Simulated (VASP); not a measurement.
# Al2Cu (I4/mcm) in VASP: further runs, part 2 of 2

VASP 6.6.1. Earlier steps stand in the parts before.

## Step 4: Single point, r2SCAN

This run uses another cell than the first one, of 14.35 Å³/atom.

POSCAR reads:

```
Al2Cu
1.0
   -2.9988978291      2.9988978291      2.3927372905
    2.9988978291     -2.9988978291      2.3927372905
    2.9988978291      2.9988978291     -2.3927372905
Al Cu
4 2
Direct
    0.8413930800      0.6586069200      0.5000000000
    0.6586069200      0.1586069200      0.8172138300
    0.3413930800      0.8413930800      0.1827861700
    0.1586069200      0.3413930800      0.5000000000
    0.2500000000      0.2500000000      0.0000000000
    0.7500000000      0.7500000000      0.0000000000
```

INCAR.step1 reads:

```
SYSTEM = Al2Cu
  PREC = Accurate
  ENCUT = 660
  ISMEAR = 0
  SIGMA = 0.1
  LREAL = .False.
  LASPH = .True.
  NELM = 120
  NBANDS = 26
  GGA = PE
  ALGO = Normal
  EDIFF = 1E-5
  LWAVE = .True.
  LCHARG = .False.
  GGA_COMPAT = .False.
```

INCAR.step2 reads:

```
SYSTEM = Al2Cu
  PREC = Accurate
  ENCUT = 660
  EDIFF = 1E-6
  ISMEAR = 0
  SIGMA = 0.1
  LREAL = .False.
  LASPH = .True.
  NELM = 120
  ALGO = Normal
  ISIF = 2
  LWAVE = .False.
  LCHARG = .False.
  METAGGA = R2SCAN
  LMIXTAU = .True.
  NBANDS = 26
  ISTART = 1
  GGA_COMPAT = .False.
```

KPOINTS reads:

```
regular mesh
0
Gamma
  6 6 6
  0 0 0
```

Potentials or basis: VASP PAW PBE potentials, release 64 (Al, Cu).

Run with:

```
> cat potpaw_PBE.64/Al/POTCAR potpaw_PBE.64/Cu/POTCAR > POTCAR
> cp INCAR.step1 INCAR
> mpirun -np 1 vasp_std > vasp.out
> cp INCAR.step2 INCAR
> mpirun -np 1 vasp_std > vasp.out
```

OUTCAR:

```text
SYSTEM = Al2Cu
   PREC = Accurate
   ENCUT = 660
   EDIFF = 1E-6
   ISMEAR = 0
   LREAL = .False.
   LASPH = .True.
   NELM = 120
   ISIF = 2
   METAGGA = R2SCAN
   ISTART = 1

 ion  position               nearest neighbor table
   1  0.841  0.659  0.500-   5 2.56   6 2.56   6 2.56   5 2.56   4 2.69   4 2.85   4 2.85   3 3.06
                             2 3.06   2 3.06   3 3.06   3 3.19   2 3.19   3 3.19   2 3.19
   2  0.659  0.159  0.817-   5 2.56   6 2.56   5 2.56   6 2.56   3 2.69   3 2.85   3 2.85   4 3.06
                             1 3.06   1 3.06   4 3.06   1 3.19   4 3.19   1 3.19   4 3.19
   3  0.341  0.841  0.183-   5 2.56   6 2.56   5 2.56   6 2.56   2 2.69   2 2.85   2 2.85   4 3.06
                             1 3.06   1 3.06   4 3.06   4 3.19   1 3.19   1 3.19   4 3.19
   4  0.159  0.341  0.500-   6 2.56   5 2.56   5 2.56   6 2.56   1 2.69   1 2.85   1 2.85   3 3.06
                             2 3.06   2 3.06   3 3.06   3 3.19   2 3.19   2 3.19   3 3.19
   5  0.250  0.250  0.000-   6 2.39   6 2.39   1 2.56   4 2.56   1 2.56   4 2.56   2 2.56   3 2.56
                             2 2.56   3 2.56
   6  0.750  0.750  0.000-   5 2.39   5 2.39   4 2.56   1 2.56   4 2.56   1 2.56   3 2.56   2 2.56
                             3 2.56   2 2.56

  LATTYP: Found a body centered tetragonal cell.
 ALAT       =     5.9977956582
 C/A-ratio  =     0.7978722274

  Lattice vectors:

 A1 = (  -2.9988978291,   2.9988978291,   2.3927372905)
 A2 = (   2.9988978291,  -2.9988978291,   2.3927372905)
 A3 = (   2.9988978291,   2.9988978291,  -2.3927372905)

Analysis of symmetry for initial positions (statically):
=====================================================================
 Subroutine PRICEL returns:
 Original cell was already a primitive cell.

 Routine SETGRP: Setting up the symmetry group for a
 body centered tetragonal supercell.

 Subroutine GETGRP returns: Found 16 space group operations
 (whereof  8 operations were pure point group operations)
 out of a pool of 16 trial point group operations.

The static configuration has the point symmetry C_4h.
 The point group associated with its full space group is D_4h.

[... 146 lines left out ...]
   METAGGA = R2SCAN    functional components
   LHFCALC =     F    Hartree Fock is set to
   AEXX    =    0.0000 exact exchange contribution
   IVDW    =     0    specifies the selected vdW correction
   LEPSILON=     F    determine dielectric tensor
   LRPA    =     F    only Hartree local field effects (RPA)
 non-spin polarized calculation
 Gauss-broadening in eV      SIGMA  =   0.10
  energy-cutoff  :      660.00
  volume of cell :       86.08
 maximum number of plane-waves:      3330
 NGX is ok and might be reduce to    42

 number of electron      34.0000001 magnetization

 Free energy of the ion-electron system (eV)
  ---------------------------------------------------
  ext. energy  EPLUGINS =         0.00000000
  ---------------------------------------------------
  free energy    TOTEN  =       -49.59608205 eV

  energy without entropy =      -49.58056448  energy(sigma->0) =      -49.58832327

 E-fermi :   8.3512     XC(G=0): -11.8835

 val. band max:        8.3374071033   @ k =   0.5000   0.3333  -0.0000
 cond. band min:       8.3580564442   @ k =   0.5000   0.5000   0.1667
 fundamental gap:      0.0206493409
 Fermi energy:         8.3511595675

 k-point     1 :       0.0000    0.0000    0.0000
  band No.  band energies     occupation
      1      -3.3304      2.00000
      2       2.6182      2.00000
      3       2.8405      2.00000
      4       2.8405      2.00000
      5       2.8701      2.00000
      6       3.8213      2.00000
[... 685 lines left out ...]
     25      16.3086      0.00000
     26      16.3292      0.00000

 [... further k-points ...]

------------------------ aborting loop because EDIFF is reached ----------------------------------------

  FORCE on cell =-STRESS in cart. coord.  units (eV):
  Direction    XX          YY          ZZ          XY          YZ          ZX
  --------------------------------------------------------------------------------------
  -------------------------------------------------------------------------------------
  Total       -0.4668585     -0.4668585      1.2644799      0.0000000     -0.0000000      0.0000000
  in kB       -8.6899539     -8.6899539     23.5366243      0.0000000     -0.0000000      0.0000000
  external PRESSURE =       2.0522389 kB  Pullay stress =       0.0000000 kB

 VOLUME and BASIS-vectors are now :
 -----------------------------------------------------------------------------
  energy-cutoff  :      660.00
  volume of cell :       86.08
      direct lattice vectors                 reciprocal lattice vectors
    -2.998897829  2.998897829  2.392737290     0.000000000  0.166727921  0.208965690
     2.998897829 -2.998897829  2.392737290     0.166727921  0.000000000  0.208965690
     2.998897829  2.998897829 -2.392737290     0.166727921  0.166727921  0.000000000

 POSITION                                       TOTAL-FORCE (eV/Angst)
 -----------------------------------------------------------------------------------
      0.95129      2.04761      2.39274         0.030722     -0.030722      0.000000
      0.95129      3.95019      0.00000         0.030722      0.030722     -0.000000
      2.04761     -0.95129      2.39274        -0.030722     -0.030722      0.000000
      2.04761      0.95129      0.00000        -0.030722      0.030722      0.000000
      0.00000      0.00000      1.19637        -0.000000      0.000000      0.000000
      0.00000      0.00000      3.58911         0.000000      0.000000      0.000000
 -----------------------------------------------------------------------------------
    total drift:                               -0.000000      0.000000      0.000000

  FREE ENERGIE OF THE ION-ELECTRON SYSTEM (eV)
  ---------------------------------------------------
  free  energy   TOTEN  =       -49.5960820515 eV

  energy  without entropy=      -49.5805644849  energy(sigma->0) =      -49.58832327
```

OUTCAR.step1:

```text
SYSTEM = Al2Cu
   PREC = Accurate
   ENCUT = 660
   ISMEAR = 0
   LREAL = .False.
   LASPH = .True.
[... 942 lines left out ...]
      2.04761      0.95129      0.00000         0.037433     -0.037433     -0.000000
      0.00000      0.00000      1.19637         0.000000      0.000000     -0.000000
      0.00000      0.00000      3.58911         0.000000      0.000000     -0.000000
 -----------------------------------------------------------------------------------
    total drift:                               -0.000000      0.000000      0.000000

  FREE ENERGIE OF THE ION-ELECTRON SYSTEM (eV)
  ---------------------------------------------------
  free  energy   TOTEN  =       -23.3818663790 eV

  energy  without entropy=      -23.3660835671  energy(sigma->0) =      -23.37397497
```

OSZICAR.step1:

```text
N       E                     dE             d eps       ncg     rms          rms(c)
DAV:   1     0.204337321579E+03    0.20434E+03   -0.15961E+04  1560   0.180E+03
DAV:   2    -0.137354078637E+02   -0.21807E+03   -0.20583E+03  1570   0.319E+02
DAV:   3    -0.277560833802E+02   -0.14021E+02   -0.12751E+02  1934   0.987E+01
DAV:   4    -0.282218589512E+02   -0.46578E+00   -0.46237E+00  2342   0.160E+01
DAV:   5    -0.282292252654E+02   -0.73663E-02   -0.73642E-02  2300   0.193E+00    0.217E+01
DAV:   6    -0.337221921971E+02   -0.54930E+01   -0.10891E+02  1890   0.284E+02    0.182E+01
DAV:   7    -0.238981735942E+02    0.98240E+01   -0.29290E+01  1944   0.114E+02    0.454E+00
DAV:   8    -0.233980540354E+02    0.50012E+00   -0.30324E+00  2434   0.364E+01    0.114E+00
DAV:   9    -0.233843523688E+02    0.13702E-01   -0.18255E-01  1880   0.289E+00    0.461E-01
DAV:  10    -0.233882805139E+02   -0.39281E-02   -0.17266E-02  2746   0.259E+00    0.625E-01
DAV:  11    -0.233838260004E+02    0.44545E-02   -0.40612E-03  2338   0.172E+00    0.319E-01
DAV:  12    -0.233818366429E+02    0.19894E-02   -0.78099E-03  2408   0.232E+00    0.451E-02
DAV:  13    -0.233818748037E+02   -0.38161E-04   -0.60103E-04  2110   0.210E-01    0.391E-02
DAV:  14    -0.233818663790E+02    0.84247E-05   -0.86585E-06  1058   0.630E-02
   1 F= -.23381866E+02 E0= -.23373975E+02  d E =-.157828E-01
```

Run time: 7.4 min. Hardware: 1 thread of Intel Xeon (Emerald Rapids), shared host; peak memory 0.33 GiB.

What came out:

```yaml
Free_energy: -49.5961 eV
Pressure: 0.2 GPa
Largest_force: 0.043 eV/Å
Band_gap_on_the_k_mesh: zero (bands 17 and 18 overlap by 4.47 eV)
```

Forces on the atoms (eV/Å):
```
Al   0.031 -0.031  0.000
Al   0.031  0.031  0.000
Al  -0.031 -0.031  0.000
Al  -0.031  0.031  0.000
Cu   0.000  0.000  0.000
Cu   0.000  0.000  0.000
```

Levels at points of the mesh, in eV from the Fermi level:
| k point | band 15 | band 16 | band 17 | band 18 | band 19 | band 20 |
| --- | --- | --- | --- | --- | --- | --- |
| (0.00, 0.00, 0.00) | -1.49 | -1.37 | -1.37 | -0.98 | -0.08 | 0.05 |
| (0.50, 0.00, 0.00) | -2.79 | -2.79 | 0.21 | 0.21 | 4.34 | 4.34 |
| (0.50, 0.50, 0.00) | -1.73 | -1.52 | -0.78 | -0.69 | 0.81 | 1.37 |
| (0.50, 0.50, 0.50) | -3.43 | -1.95 | 2.84 | 3.09 | 3.09 | 3.55 |

Caveat: the PAW data sets were made with another functional, which shifts forces and pressure a little.

## Step 5: The runs side by side

| cell | k mesh | cutoff (eV) | gap on the mesh (eV) | pressure (GPa) |
| --- | --- | --- | --- | --- |
| a = 4.872 Å, angles 104.1, 104.1, 120.8°, 6 atoms, atomic positions A | 10 × 10 × 10 | 520 | none | -0.1 |
| a = 4.887 Å, angles 104.1, 104.1, 120.8°, 6 atoms, atomic positions A | 10 × 10 × 10 | 520 | none | -1.2 |
| a = 4.869 Å, angles 104.0, 104.0, 121.1°, 6 atoms, atomic positions B | 6 × 6 × 6 | 660 | none | 0.2 |

Alike in all rows: task single point; level r2SCAN; potentials or basis VASP PAW PBE potentials, release 64 (Al, Cu); no spin polarisation; smearing gaussian 0.1 eV.

Caveats: the PAW data sets were made with another functional, which shifts forces and pressure a little.

Total energies depend on the potentials used, so only differences within one code and one set of settings carry meaning.

The gap in the log of VASP goes by the Fermi energy; the results here count the filled bands.